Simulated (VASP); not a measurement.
# RbHoBr4 (P6/mmm) in VASP: notebook

RbHoBr4 is run at these levels: PBE; tasks: single point.

All numbers are computed with VASP 6.6.1; they aren't measurements. Logs are shortened: lines on timing, memory, paths and dates and some standing lists are left out, and cuts for length are marked.

### 1 The cell of the first run

It takes space group P6/mmm (No. 191, hexagonal). Conventional cell: a = 4.610 Å, b = 4.610 Å, c = 10.115 Å, α = 90.00°, β = 90.00°, γ = 120.00°. Within 4.7 Å of Rb (site symmetry 6/mmm) lie 12 Br at 3.56 Å and 6 Rb at 4.61 Å. Within 5.1 Å of Ho (site symmetry 6/mmm) lie 12 Br at 3.79 Å and 6 Ho at 4.61 Å and 2 Rb at 5.06 Å. Within 3.6 Å of Br (site symmetry 3m) lie 3 Br at 2.66 Å and 3 Rb at 3.56 Å.

The cell was generated, and may not be a known phase.

### 2 Single point, PBE

The input, INCAR:

```
PREC = Accurate
ENCUT = 500
EDIFF = 1E-6
ISMEAR = 0
SIGMA = 0.1
LREAL = F
LASPH = T
NELM = 200
ALGO = Normal
ISIF = 2
LWAVE = F
LCHARG = F
GGA = PE
NBANDS = 32
GGA_COMPAT = F
LMAXMIX = 6
```

The input, KPOINTS:

```
regular mesh
0
Gamma
  6 6 2
```

The input, POSCAR:

```
RbHoBr4
1.0
    4.6104821400      0.0000000000      0.0000000000
   -2.3052410700      3.9927946500      0.0000000000
    0.0000000000      0.0000000000     10.1145178000
Rb Ho Br
1 1 4
Direct
    0.0000000000      0.0000000000      0.0000000000
    0.0000000000      0.0000000000      0.5000000000
    0.3333333300      0.6666666700      0.7664294200
    0.3333333300      0.6666666700      0.2335705800
    0.6666666700      0.3333333300      0.7664294200
    0.6666666700      0.3333333300      0.2335705800
```

Potentials or basis: VASP PAW PBE potentials, release 64 (Rb_sv, Ho_3, Br), 4f in core.

Launch:

```bash
$ cat potpaw_PBE.64/Rb_sv/POTCAR potpaw_PBE.64/Ho_3/POTCAR potpaw_PBE.64/Br/POTCAR > POTCAR
$ mpirun -np 1 vasp_std > vasp.out
```

OUTCAR:

```text
PREC = Accurate
   ENCUT = 500
   EDIFF = 1E-6
   ISMEAR = 0
   LREAL = F
   LASPH = T
   NELM = 200
   ISIF = 2
   GGA = PE

 ion  position               nearest neighbor table
   1  0.000  0.000  0.000-   3 3.56   4 3.56   5 3.56   6 3.56   3 3.56   4 3.56   5 3.56   6 3.56
                             5 3.56   6 3.56   3 3.56   4 3.56
   2  0.000  0.000  0.500-
   3  0.333  0.667  0.766-   5 2.66   5 2.66   5 2.66   1 3.56   1 3.56   1 3.56
   4  0.333  0.667  0.234-   6 2.66   6 2.66   6 2.66   1 3.56   1 3.56   1 3.56
   5  0.667  0.333  0.766-   3 2.66   3 2.66   3 2.66   1 3.56   1 3.56   1 3.56
   6  0.667  0.333  0.234-   4 2.66   4 2.66   4 2.66   1 3.56   1 3.56   1 3.56

  LATTYP: Found a hexagonal cell.
 ALAT       =     4.6104821400
 C/A-ratio  =     2.1938091273

  Lattice vectors:

 A1 = (   4.6104821400,   0.0000000000,   0.0000000000)
 A2 = (  -2.3052410700,   3.9927946500,   0.0000000000)
 A3 = (   0.0000000000,   0.0000000000,  10.1145178000)

Analysis of symmetry for initial positions (statically):
=====================================================================
 Subroutine PRICEL returns:
 Original cell was already a primitive cell.

 Routine SETGRP: Setting up the symmetry group for a
 hexagonal supercell.

 Subroutine GETGRP returns: Found 24 space group operations
 (whereof 24 operations were pure point group operations)
 out of a pool of 24 trial point group operations.

The static configuration has the point symmetry D_6h.

Analysis of symmetry for dynamics (positions and initial velocities):
=====================================================================
 Subroutine PRICEL returns:
 Original cell was already a primitive cell.

 Routine SETGRP: Setting up the symmetry group for a
 hexagonal supercell.

 Subroutine GETGRP returns: Found 24 space group operations
 (whereof 24 operations were pure point group operations)
 out of a pool of 24 trial point group operations.

The dynamic configuration has the point symmetry D_6h.

 Subroutine INISYM returns: Found 24 space group operations
 (whereof 24 operations are pure point group operations),
 and found     1 'primitive' translations

----------------------------------------------------------------------------------------

                                     Primitive cell

  volume of cell :     186.1952

  direct lattice vectors                    reciprocal lattice vectors
[... 86 lines left out ...]
   EDIFFG = 0.1E-04   stopping-criterion for IOM
   NSW    =      0    number of steps for IOM
   IBRION =     -1    ionic relax: 0-MD 1-quasi-New 2-CG
   NFREE  =      0    steps in history (QN), initial steepest desc. (CG)
   ISIF   =      2    stress and relaxation
   ISYM   =      2    0-nonsym 1-usesym 2-fastsym
   POTIM  = 0.5000    time-step for ionic-motion
   TEBEG  =    0.0;   TEEND  =   0.0 temperature during run
   PSTRESS=    0.0 pullay stress
   NELECT =      46.0000    total number of electrons
   NUPDOWN=      -1.0000    fix difference up-down
   EMIN   =  10.00;   EMAX   =-10.00  energy-range for DOS
   EFERMI =   0.00;   METHOD = LEGACY
   ISMEAR =     0;   SIGMA  =   0.10  broadening in eV -4-tet -1-fermi 0-gaus
   EFERMI_NEDOS =   21; number of points for ismear=-14 and -15
   IALGO  =     38    algorithm
   IMIX   =      4    mixing-type and parameters
     AMIX     =   0.40;   BMIX     =  1.00
     AMIX_MAG =   1.60;   BMIX_MAG =  1.00
  volume/ion in A,a.u.               =      31.03       209.42
  Fermi-wavevector in a.u.,A,eV,Ry     =   1.027238  1.941199 14.357124  1.055219
  Thomas-Fermi vector in A             =   2.161173
   LORBIT       =      0    0 simple, 1 ext, 2 COOP (PROOUT), +10 PAW based schemes
   GGA     = PE    functional components
   LHFCALC =     F    Hartree Fock is set to
   AEXX    =    0.0000 exact exchange contribution
   IVDW    =     0    specifies the selected vdW correction
   LEPSILON=     F    determine dielectric tensor
   LRPA    =     F    only Hartree local field effects (RPA)
 non-spin polarized calculation
 Gauss-broadening in eV      SIGMA  =   0.10
  energy-cutoff  :      500.00
  volume of cell :      186.20
 maximum number of plane-waves:      4795
 NGX is ok and might be reduce to    36

 number of electron      45.9999998 magnetization

 Free energy of the ion-electron system (eV)
  ---------------------------------------------------
  ext. energy  EPLUGINS =         0.00000000
  ---------------------------------------------------
  free energy    TOTEN  =       -11.89266294 eV

  energy without entropy =      -11.86991792  energy(sigma->0) =      -11.88129043

 E-fermi :   3.2652     XC(G=0):  -8.6581

 val. band max:        3.2646364555   @ k =   0.3333   0.1667   0.5000
 cond. band min:       3.2952969454   @ k =   0.5000  -0.0000   0.0000
 fundamental gap:      0.0306604899
 Fermi energy:         3.2652326963

 k-point     1 :       0.0000    0.0000    0.0000
  band No.  band energies     occupation
      1     -24.3641      2.00000
      2     -23.6254      2.00000
      3     -23.3986      2.00000
      4     -23.3986      2.00000
      5     -14.3370      2.00000
      6     -14.3297      2.00000
[... 479 lines left out ...]
     31       6.9627      0.00000
     32       6.9628      0.00000

------------------------ aborting loop because EDIFF is reached ----------------------------------------

  FORCE on cell =-STRESS in cart. coord.  units (eV):
  Direction    XX          YY          ZZ          XY          YZ          ZX
  --------------------------------------------------------------------------------------
  -------------------------------------------------------------------------------------
  Total       14.7374225     14.7374225     -3.7776115      0.0000000      0.0000000      0.0000000
  in kB      126.8129531    126.8129527    -32.5056886      0.0000000      0.0000000      0.0000000
  external PRESSURE =      73.7067391 kB  Pullay stress =       0.0000000 kB

 VOLUME and BASIS-vectors are now :
 -----------------------------------------------------------------------------
  energy-cutoff  :      500.00
  volume of cell :      186.20
      direct lattice vectors                 reciprocal lattice vectors
     4.610482140  0.000000000  0.000000000     0.216897055  0.125225574  0.000000000
    -2.305241070  3.992794650  0.000000000     0.000000000  0.250451147  0.000000000
     0.000000000  0.000000000 10.114517800     0.000000000  0.000000000  0.098867788

 POSITION                                       TOTAL-FORCE (eV/Angst)
 -----------------------------------------------------------------------------------
      0.00000      0.00000      0.00000        -0.000000      0.000000      0.000000
      0.00000      0.00000      5.05726        -0.000000      0.000000      0.000000
     -0.00000      2.66186      7.75206        -0.000000      0.000000     -0.363160
     -0.00000      2.66186      2.36245         0.000000      0.000000      0.363160
      2.30524      1.33093      7.75206        -0.000000      0.000000     -0.363160
      2.30524      1.33093      2.36245        -0.000000     -0.000000      0.363160
 -----------------------------------------------------------------------------------
    total drift:                               -0.000000      0.000000     -0.000000

  FREE ENERGIE OF THE ION-ELECTRON SYSTEM (eV)
  ---------------------------------------------------
  free  energy   TOTEN  =       -11.8926629379 eV

  energy  without entropy=      -11.8699179166  energy(sigma->0) =      -11.88129043
```

OSZICAR:

```text
N       E                     dE             d eps       ncg     rms          rms(c)
DAV:   1     0.398934015658E+03    0.39893E+03   -0.17835E+04   920   0.123E+03
DAV:   2     0.378144241929E+02   -0.36112E+03   -0.34316E+03  1408   0.360E+02
DAV:   3    -0.116023237268E+02   -0.49417E+02   -0.46565E+02  1512   0.108E+02
DAV:   4    -0.135840959989E+02   -0.19818E+01   -0.18372E+01  1344   0.172E+01
DAV:   5    -0.136704286078E+02   -0.86333E-01   -0.85785E-01  1264   0.372E+00    0.189E+01
DAV:   6    -0.121689176314E+02    0.15015E+01   -0.14084E+01  1304   0.749E+00    0.118E+01
DAV:   7    -0.119152434411E+02    0.25367E+00   -0.65814E-01  1224   0.405E+00    0.679E+00
DAV:   8    -0.119014526381E+02    0.13791E-01   -0.14410E-01  1256   0.174E+00    0.657E-01
DAV:   9    -0.118933223959E+02    0.81302E-02   -0.22784E-02  1424   0.749E-01    0.229E-01
DAV:  10    -0.118966945355E+02   -0.33721E-02   -0.72675E-03  1288   0.495E-01    0.286E-01
DAV:  11    -0.118926027992E+02    0.40917E-02   -0.28240E-03  1320   0.295E-01    0.474E-02
DAV:  12    -0.118926357418E+02   -0.32943E-04   -0.30098E-04  1184   0.664E-02    0.360E-02
DAV:  13    -0.118926786142E+02   -0.42872E-04   -0.63337E-05  1528   0.523E-02    0.240E-02
DAV:  14    -0.118926631807E+02    0.15433E-04   -0.20177E-05  1120   0.238E-02    0.517E-03
DAV:  15    -0.118926629379E+02    0.24284E-06   -0.25860E-06   992   0.740E-03
   1 F= -.11892663E+02 E0= -.11881290E+02  d E =-.227450E-01
```

It took 2 min on 1 thread of AMD EPYC 7R13 (Zen 3), shared host; peak memory 0.31 GiB.

Results:

```yaml
Free_energy: -11.8927 eV
Pressure: 7.4 GPa
Largest_force: 0.363 eV/Å
Band_gap_on_the_k_mesh: zero (bands 23 and 24 overlap by 2.38 eV)
```

Forces on the atoms (eV/Å):
```
Rb   0.000  0.000  0.000
Ho   0.000  0.000  0.000
Br   0.000  0.000 -0.363
Br   0.000  0.000  0.363
Br   0.000  0.000 -0.363
Br   0.000  0.000  0.363
```

Stress tensor (GPa, compression positive):
```
12.68  0.00  0.00
 0.00 12.68  0.00
 0.00  0.00 -3.25
```

Levels at points of the mesh, in eV from the Fermi level:
| k point | band 20 | band 21 | band 22 | band 23 | band 24 | band 25 | band 26 | band 27 | band 28 | band 29 |
| --- | --- | --- | --- | --- | --- | --- | --- | --- | --- | --- |
| (0.00, 0.00, 0.00) | -2.20 | -2.10 | -1.93 | -1.93 | -1.68 | 0.46 | 0.56 | 0.56 | 1.42 | 1.42 |
| (0.50, 0.00, 0.00) | -1.45 | -1.40 | -0.24 | -0.07 | 0.03 | 0.70 | 0.94 | 1.16 | 1.59 | 1.80 |
| (0.00, 0.00, 0.50) | -2.08 | -2.08 | -2.06 | -2.06 | -1.34 | 0.57 | 0.57 | 0.63 | 1.46 | 1.46 |
| (0.50, 0.00, 0.50) | -1.43 | -1.42 | -0.09 | -0.03 | -0.01 | 0.71 | 0.95 | 1.08 | 1.76 | 1.81 |

Caveat: the stress differs along the axes, from -3 to 13 GPa; spin-orbit coupling is left out, which moves the levels of the heavy elements; the 4f electrons are frozen in the core, so they carry no moment and show no levels; the run has no spin polarisation. Spin polarisation is off, so any magnetic state and its effect on volume and gap are missing.

### 3 Single point, PBE

This run uses another cell than the first one, of 32.36 Å³/atom.

The input, INCAR:

```
  ALGO = Normal
  EDIFF = 1E-6
  ENCUT = 500
  GGA = PE
  GGA_COMPAT = False
  ISIF = 2
  ISMEAR = 0
  LASPH = True
  LCHARG = False
  LMAXMIX = 6
  LREAL = False
  LWAVE = False
  NBANDS = 32
  NELM = 200
  PREC = Accurate
  SIGMA = 0.1
```

The input, KPOINTS:

```
k-points
0
Gamma
  6 6 2
```

The input, POSCAR:

```
RbHoBr4
1.0
    5.2473867173      0.0000000000      0.0000000000
   -2.6236933586      4.5443702006      0.0000000000
    0.0000000000      0.0000000000      8.1425360441
Rb Ho Br
1 1 4
Direct
    0.0000000000      0.0000000000      0.0000000000
    0.0000000000      0.0000000000      0.5000000000
    0.3333333333      0.6666666667      0.7027855721
    0.3333333333      0.6666666667      0.2972144279
    0.6666666667      0.3333333333      0.7027855721
    0.6666666667      0.3333333333      0.2972144279
```

Potentials or basis: VASP PAW PBE potentials, release 64 (Rb_sv, Ho_3, Br), 4f in core.

Launch:

```bash
$ cat potpaw_PBE.64/Rb_sv/POTCAR potpaw_PBE.64/Ho_3/POTCAR potpaw_PBE.64/Br/POTCAR > POTCAR
$ mpirun -np 1 vasp_std > vasp.out
```

OUTCAR:

```text
EDIFF = 1E-6
   ENCUT = 500
   GGA = PE
   ISIF = 2
   ISMEAR = 0
   LASPH = True
   LREAL = False
   NELM = 200
   PREC = Accurate

 ion  position               nearest neighbor table
   1  0.000  0.000  0.000-   3 3.88   4 3.88   5 3.88   6 3.88   3 3.88   4 3.88   5 3.88   6 3.88
                             5 3.88   6 3.88   3 3.88   4 3.88   2 4.07   2 4.07
   2  0.000  0.000  0.500-   1 4.07   1 4.07
[... 689 lines left out ...]
  -------------------------------------------------------------------------------------
  Total        0.0674676      0.0674676     -0.0913226      0.0000000      0.0000000      0.0000000
  in kB        0.5567104      0.5567104     -0.7535506      0.0000000      0.0000000      0.0000000
  external PRESSURE =       0.1199567 kB  Pullay stress =       0.0000000 kB

 VOLUME and BASIS-vectors are now :
 -----------------------------------------------------------------------------
  energy-cutoff  :      500.00
  volume of cell :      194.17
      direct lattice vectors                 reciprocal lattice vectors
     5.247386717  0.000000000  0.000000000     0.190571051  0.110026247  0.000000000
    -2.623693359  4.544370201  0.000000000     0.000000000  0.220052495  0.000000000
     0.000000000  0.000000000  8.142536044     0.000000000  0.000000000  0.122811860

 POSITION                                       TOTAL-FORCE (eV/Angst)
 -----------------------------------------------------------------------------------
      0.00000      0.00000      0.00000         0.000000      0.000000      0.000000
      0.00000      0.00000      4.07127         0.000000      0.000000      0.000000
     -0.00000      3.02958      5.72246        -0.000000     -0.000000     -0.007529
     -0.00000      3.02958      2.42008         0.000000     -0.000000      0.007529
      2.62369      1.51479      5.72246         0.000000      0.000000     -0.007529
      2.62369      1.51479      2.42008         0.000000      0.000000      0.007529
 -----------------------------------------------------------------------------------
    total drift:                                0.000000     -0.000000      0.000000

  FREE ENERGIE OF THE ION-ELECTRON SYSTEM (eV)
  ---------------------------------------------------
  free  energy   TOTEN  =       -17.9119056655 eV

  energy  without entropy=      -17.9097648626  energy(sigma->0) =      -17.91083526
```

OSZICAR:

```text
N       E                     dE             d eps       ncg     rms          rms(c)
DAV:   1     0.396751733367E+03    0.39675E+03   -0.17751E+04   920   0.123E+03
DAV:   2     0.300337295039E+02   -0.36672E+03   -0.34880E+03  1416   0.358E+02
DAV:   3    -0.179599813899E+02   -0.47994E+02   -0.46242E+02  1488   0.105E+02
DAV:   4    -0.195880810937E+02   -0.16281E+01   -0.16218E+01  1280   0.179E+01
DAV:   5    -0.197097680065E+02   -0.12169E+00   -0.12164E+00  1352   0.445E+00    0.108E+01
DAV:   6    -0.180340083710E+02    0.16758E+01   -0.19078E+00  1456   0.678E+00    0.790E+00
DAV:   7    -0.179274024792E+02    0.10661E+00   -0.54999E-01  1536   0.453E+00    0.436E+00
DAV:   8    -0.179997548308E+02   -0.72352E-01   -0.43826E-01  1408   0.366E+00    0.129E+00
DAV:   9    -0.179117245133E+02    0.88030E-01   -0.16585E-01  1480   0.243E+00    0.263E-01
DAV:  10    -0.179117255699E+02   -0.10567E-05   -0.69222E-03  1304   0.405E-01    0.142E-01
DAV:  11    -0.179120134024E+02   -0.28783E-03   -0.18741E-03  1512   0.308E-01    0.100E-01
DAV:  12    -0.179119041390E+02    0.10926E-03   -0.28175E-04  1416   0.945E-02    0.427E-02
DAV:  13    -0.179119069452E+02   -0.28062E-05   -0.40477E-05  1320   0.319E-02    0.934E-03
DAV:  14    -0.179119053736E+02    0.15717E-05   -0.97017E-06  1504   0.176E-02    0.292E-03
DAV:  15    -0.179119056655E+02   -0.29194E-06   -0.68691E-07   752   0.705E-03
   1 F= -.17911906E+02 E0= -.17910835E+02  d E =-.214080E-02
```

Wall time 2.4 min (1 thread of AMD EPYC 7R13 (Zen 3), shared host); peak memory 0.3 GiB.

Results:

| Item | Value |
| --- | --- |
| Free energy | -17.9119 eV |
| Pressure | 0.0 GPa |
| Largest force | 0.008 eV/Å |
| Band gap on the k mesh | 0.10 eV (least direct gap 0.57 eV) |

Forces on the atoms (eV/Å):
```
Rb   0.000  0.000  0.000
Ho   0.000  0.000  0.000
Br   0.000  0.000 -0.008
Br   0.000  0.000  0.008
Br   0.000  0.000 -0.008
Br   0.000  0.000  0.008
```

Caveat: spin-orbit coupling is left out, which moves the levels of the heavy elements; the 4f electrons are frozen in the core, so they carry no moment and show no levels.

The gap in the log of VASP goes by the Fermi energy; the results here count the filled bands.